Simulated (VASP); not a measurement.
# Mg3S2 (Pmmm) in VASP: relaxation of cell and atoms with PBE

Aim: the relaxation of cell and atoms of Mg3S2 with PBE.

Program: VASP 6.6.1. These are calculated values, not measurements. Logs are shortened: lines on timing, memory, paths and dates and some standing lists are left out, and cuts for length are marked.

## 1. The cell of the first run

The structure is orthorhombic, space group Pmmm (No. 47). Conventional cell: a = 4.156 Å, b = 5.112 Å, c = 6.163 Å, α = 90.00°, β = 90.00°, γ = 90.00°. Within 2.8 Å of Mg (site symmetry mmm) lie 2 S at 2.08 Å. Within 2.8 Å of Mg (site symmetry mmm) lie 2 Mg at 2.08 Å. Mg (site symmetry mmm) has 2 Mg at 2.08 Å within 2.8 Å. Within 3.4 Å of S (site symmetry mmm) lie 2 S at 2.56 Å and 4 Mg at 3.29 Å. S (site symmetry mmm) has 2 Mg at 2.08 Å and 2 S at 2.56 Å within 2.8 Å.

The cell was generated, and may not be a known phase.

## 2. Relaxation of cell and atoms, PBE

INCAR

```
PREC = Accurate ; ENCUT = 600
EDIFF = 1E-7 ; ISMEAR = 0
SIGMA = 0.2 ; LREAL = False
LASPH = True ; NELM = 120
ALGO = Normal ; ISIF = 3
LWAVE = False ; LCHARG = False
GGA = PE ; IBRION = 2
NSW = 36 ; EDIFFG = -0.08
GGA_COMPAT = False ; NELMIN = 4
```

KPOINTS

```
regular mesh
0
Gamma
  4 3 3
```

POSCAR

```
Mg3S2
1.0
    4.1558452800      0.0000000000      0.0000000000
    0.0000000000      5.1124736200      0.0000000000
    0.0000000000      0.0000000000      6.1631968500
Mg S
3 2
Direct
    0.0000000000      0.0000000000      0.5000000000
    0.5000000000      0.0000000000      0.0000000000
    0.0000000000      0.0000000000      0.0000000000
    0.5000000000      0.5000000000      0.5000000000
    0.5000000000      0.0000000000      0.5000000000
```

Potentials or basis: VASP PAW PBE potentials, release 64 (Mg, S).

The run is started by

```
$ cat potpaw_PBE.64/Mg/POTCAR potpaw_PBE.64/S/POTCAR > POTCAR
$ mpirun -np 1 vasp_std > vasp.out
```

OUTCAR:

```text
PREC = Accurate
   ENCUT = 600
   EDIFF = 1E-7
   ISMEAR = 0
   LREAL = False
   LASPH = True
   NELM = 120
   ISIF = 3
   GGA = PE
   IBRION = 2
   NSW = 36
   EDIFFG = -0.08
   NELMIN = 4

 ion  position               nearest neighbor table
   1  0.000  0.000  0.500-   5 2.08   5 2.08   3 3.08   3 3.08
   2  0.500  0.000  0.000-   3 2.08   3 2.08   5 3.08   5 3.08
   3  0.000  0.000  0.000-   2 2.08   2 2.08   1 3.08   1 3.08
   4  0.500  0.500  0.500-   5 2.56   5 2.56
   5  0.500  0.000  0.500-   1 2.08   1 2.08   4 2.56   4 2.56   2 3.08   2 3.08

  LATTYP: Found a simple orthorhombic cell.
 ALAT       =     4.1558452800
 B/A-ratio  =     1.2301886320
 C/A-ratio  =     1.4830188409

  Lattice vectors:

 A1 = (   4.1558452800,   0.0000000000,   0.0000000000)
 A2 = (   0.0000000000,   5.1124736200,   0.0000000000)
 A3 = (   0.0000000000,   0.0000000000,   6.1631968500)

Analysis of symmetry for initial positions (statically):
=====================================================================
 Subroutine PRICEL returns:
 Original cell was already a primitive cell.

 Routine SETGRP: Setting up the symmetry group for a
 simple orthorhombic supercell.

 Subroutine GETGRP returns: Found  8 space group operations
 (whereof  8 operations were pure point group operations)
 out of a pool of  8 trial point group operations.

The static configuration has the point symmetry D_2h.

Analysis of symmetry for dynamics (positions and initial velocities):
=====================================================================
 Subroutine PRICEL returns:
 Original cell was already a primitive cell.

 Routine SETGRP: Setting up the symmetry group for a
 simple orthorhombic supercell.

 Subroutine GETGRP returns: Found  8 space group operations
 (whereof  8 operations were pure point group operations)
 out of a pool of  8 trial point group operations.

The dynamic configuration has the point symmetry D_2h.

 Subroutine INISYM returns: Found  8 space group operations
 (whereof  8 operations are pure point group operations),
 and found     1 'primitive' translations

----------------------------------------------------------------------------------------

                                     Primitive cell

  volume of cell :     130.9473

  direct lattice vectors                    reciprocal lattice vectors
[... 85 lines left out ...]
   NFREE  =      1    steps in history (QN), initial steepest desc. (CG)
   ISIF   =      3    stress and relaxation
   ISYM   =      2    0-nonsym 1-usesym 2-fastsym
   POTIM  = 0.5000    time-step for ionic-motion
   TEBEG  =    0.0;   TEEND  =   0.0 temperature during run
   PSTRESS=    0.0 pullay stress
   NELECT =      18.0000    total number of electrons
   NUPDOWN=      -1.0000    fix difference up-down
   EMIN   =  10.00;   EMAX   =-10.00  energy-range for DOS
   EFERMI =   0.00;   METHOD = LEGACY
   ISMEAR =     0;   SIGMA  =   0.20  broadening in eV -4-tet -1-fermi 0-gaus
   EFERMI_NEDOS =   21; number of points for ismear=-14 and -15
   IALGO  =     38    algorithm
   IMIX   =      4    mixing-type and parameters
     AMIX     =   0.40;   BMIX     =  1.00
     AMIX_MAG =   1.60;   BMIX_MAG =  1.00
  volume/ion in A,a.u.               =      26.19       176.74
  Fermi-wavevector in a.u.,A,eV,Ry     =   0.844890  1.596611  9.712371  0.713839
  Thomas-Fermi vector in A             =   1.959991
   LORBIT       =      0    0 simple, 1 ext, 2 COOP (PROOUT), +10 PAW based schemes
   GGA     = PE    functional components
   LHFCALC =     F    Hartree Fock is set to
   AEXX    =    0.0000 exact exchange contribution
   IVDW    =     0    specifies the selected vdW correction
   LEPSILON=     F    determine dielectric tensor
   LRPA    =     F    only Hartree local field effects (RPA)
 conjugate gradient relaxation of ions
 non-spin polarized calculation
 Gauss-broadening in eV      SIGMA  =   0.20
  energy-cutoff  :      600.00
  volume of cell :      130.95
 maximum number of plane-waves:      4392
 NGX is ok and might be reduce to    36

--------------------------------------- Ionic step        1  -------------------------------------------

 number of electron      18.0000002 magnetization

 Free energy of the ion-electron system (eV)
  ---------------------------------------------------
  ext. energy  EPLUGINS =         0.00000000
  ---------------------------------------------------
  free energy    TOTEN  =        -6.44746148 eV

  energy without entropy =       -6.36115324  energy(sigma->0) =       -6.40430736

------------------------ aborting loop because EDIFF is reached ----------------------------------------

  FORCE on cell =-STRESS in cart. coord.  units (eV):
  Direction    XX          YY          ZZ          XY          YZ          ZX
  --------------------------------------------------------------------------------------
  -------------------------------------------------------------------------------------
  Total       41.3367676     -3.2148267     -0.6609940      0.0000000      0.0000000      0.0000000
  in kB      505.7671359    -39.3343206     -8.0874497      0.0000000      0.0000000      0.0000000
  external PRESSURE =     152.7817886 kB  Pullay stress =       0.0000000 kB
[... 98 lines left out ...]
  FREE ENERGIE OF THE ION-ELECTRON SYSTEM (eV)
  ---------------------------------------------------
  free  energy   TOTEN  =       -10.9404531047 eV

  energy  without entropy=      -10.9111174225  energy(sigma->0) =      -10.92578526

[... ionic steps 4 to 7 ...]

--------------------------------------- Ionic step        8  -------------------------------------------

 number of electron      18.0000005 magnetization

------------------------ aborting loop because EDIFF is reached ----------------------------------------
[... 73 lines left out ...]
--------------------------------------- Ionic step       10  -------------------------------------------

 number of electron      18.0000002 magnetization

 Free energy of the ion-electron system (eV)
  ---------------------------------------------------
  ext. energy  EPLUGINS =         0.00000000
  ---------------------------------------------------
  free energy    TOTEN  =       -11.23185003 eV

  energy without entropy =      -11.18151905  energy(sigma->0) =      -11.20668454

 E-fermi :   1.7383     XC(G=0):  -7.6371

 val. band max:        1.7065998873   @ k =   0.2500   0.0000   0.3333
 cond. band min:       1.8021083584   @ k =   0.5000   0.0000   0.0000
 fundamental gap:      0.0955084710
 Fermi energy:         1.7382740985

 k-point     1 :       0.0000    0.0000    0.0000
  band No.  band energies     occupation
      1     -12.9126      2.00000
      2      -7.9418      2.00000
      3      -4.9398      2.00000
      4      -2.7964      2.00000
      5      -2.7582      2.00000
      6      -2.3206      2.00000
      7       1.3218      1.99677
      8       1.5225      1.87297
      9       1.5452      1.82771
     10       2.7857      0.00000
     11       2.7875      0.00000
     12       4.3705      0.00000
     13       4.9633      0.00000
[... 206 lines left out ...]
  FREE ENERGIE OF THE ION-ELECTRON SYSTEM (eV)
  ---------------------------------------------------
  free  energy   TOTEN  =       -11.2318500303 eV

  energy  without entropy=      -11.1815190465  energy(sigma->0) =      -11.20668454

 reached required accuracy - stopping structural energy minimisation
```

OSZICAR:

```text
N       E                     dE             d eps       ncg     rms          rms(c)
DAV:   1     0.892500391578E+02    0.89250E+02   -0.72160E+03   312   0.121E+03
DAV:   2     0.276486572785E+01   -0.86485E+02   -0.81670E+02   456   0.172E+02
DAV:   3    -0.777523277826E+01   -0.10540E+02   -0.10218E+02   412   0.608E+01
[... 121 lines left out ...]
DAV:   6    -0.112318455599E+02   -0.26492E-04   -0.13345E-04   352   0.813E-02    0.376E-02
DAV:   7    -0.112318493857E+02   -0.38258E-05   -0.15682E-05   370   0.263E-02    0.149E-02
DAV:   8    -0.112318500734E+02   -0.68774E-06   -0.27692E-06   355   0.116E-02    0.397E-03
DAV:   9    -0.112318500522E+02    0.21160E-07   -0.17810E-06   381   0.719E-03    0.138E-03
DAV:  10    -0.112318500303E+02    0.21955E-07   -0.18446E-07   221   0.288E-03
  10 F= -.11231850E+02 E0= -.11206685E+02  d E =-.295621E-01
```

CONTCAR:

```text
Mg3S2
   1.00000000000000
     5.5354231776401770    0.0000000000000000    0.0000000000000000
     0.0000000000000000    4.6630254724386884    0.0000000000000000
     0.0000000000000000    0.0000000000000000    5.6372192913499033
  Mg              S
     3     2
Direct
     0.0000000000000000    0.0000000000000000    0.5000000000000000
     0.5000000000000000    0.0000000000000000    0.0000000000000000
     0.0000000000000000    0.0000000000000000    0.0000000000000000
     0.5000000000000000    0.5000000000000000    0.5000000000000000
     0.5000000000000000    0.0000000000000000    0.5000000000000000

  0.00000000E+00  0.00000000E+00  0.00000000E+00
  0.00000000E+00  0.00000000E+00  0.00000000E+00
  0.00000000E+00  0.00000000E+00  0.00000000E+00
  0.00000000E+00  0.00000000E+00  0.00000000E+00
  0.00000000E+00  0.00000000E+00  0.00000000E+00
```

It took 7.3 min on 1 thread of Intel Xeon (Emerald Rapids), shared host; peak memory 0.27 GiB.

Results:

```yaml
Free_energy: -11.2319 eV
Relaxed_volume: 29.10 Å³/atom
Relaxed_cell: a = 5.535 Å, b = 4.663 Å, c = 5.637 Å, α = 90.00°, β = 90.00°, γ = 90.00°
Space_group_after_relaxing_to_0.1_Å: Pmmm (No. 47)
Energy_gained_by_relaxing: 956.9 meV/atom
Ionic_steps: 10
Pressure_after_relaxing: 0.2 GPa
Band_gap_on_the_k_mesh: zero (bands 9 and 10 overlap by 0.13 eV)
```

Stress tensor (GPa, compression positive):
```
 0.31  0.00  0.00
 0.00  0.37  0.00
 0.00  0.00 -0.01
```

Step by step:
| step | energy change (eV) | largest force (eV/Å) | pressure (GPa) | volume (Å³) |
| --- | --- | --- | --- | --- |
| 1 | 0.0000 | 0.0000 | 15.28 | 130.95 |
| 2 | -4.4196 | 0.0000 | -3.34 | 176.36 |
| 3 | -4.4930 | 0.0000 | -1.68 | 163.18 |
| 4 | -4.5158 | 0.0000 | -2.51 | 168.16 |
| 5 | -4.5174 | 0.0000 | -2.33 | 166.95 |
| 6 | -4.6997 | 0.0000 | -1.33 | 156.79 |
| 7 | -4.7536 | 0.0000 | -0.27 | 149.69 |
| 8 | -4.7548 | 0.0000 | -0.02 | 148.30 |
| 9 | -4.7701 | 0.0000 | 0.04 | 147.34 |
| 10 | -4.7844 | 0.0000 | 0.22 | 145.51 |

Final structure:
```
CELL_PARAMETERS angstrom
5.53542 0.00000 0.00000
0.00000 4.66303 0.00000
0.00000 0.00000 5.63722
ATOMIC_POSITIONS crystal
Mg 0.00000 0.00000 0.50000
Mg 0.50000 0.00000 0.00000
Mg 0.00000 0.00000 0.00000
S 0.50000 0.50000 0.50000
S 0.50000 0.00000 0.50000
```

Caveat: the k points lie up to 0.45 Å⁻¹ apart in the final cell; semilocal functionals underestimate gaps, and a narrow one can read as zero; a cell axis changed by over 15 % at a fixed basis, so the end point is rough.

The gap in the log of VASP goes by the Fermi energy; the results here count the filled bands.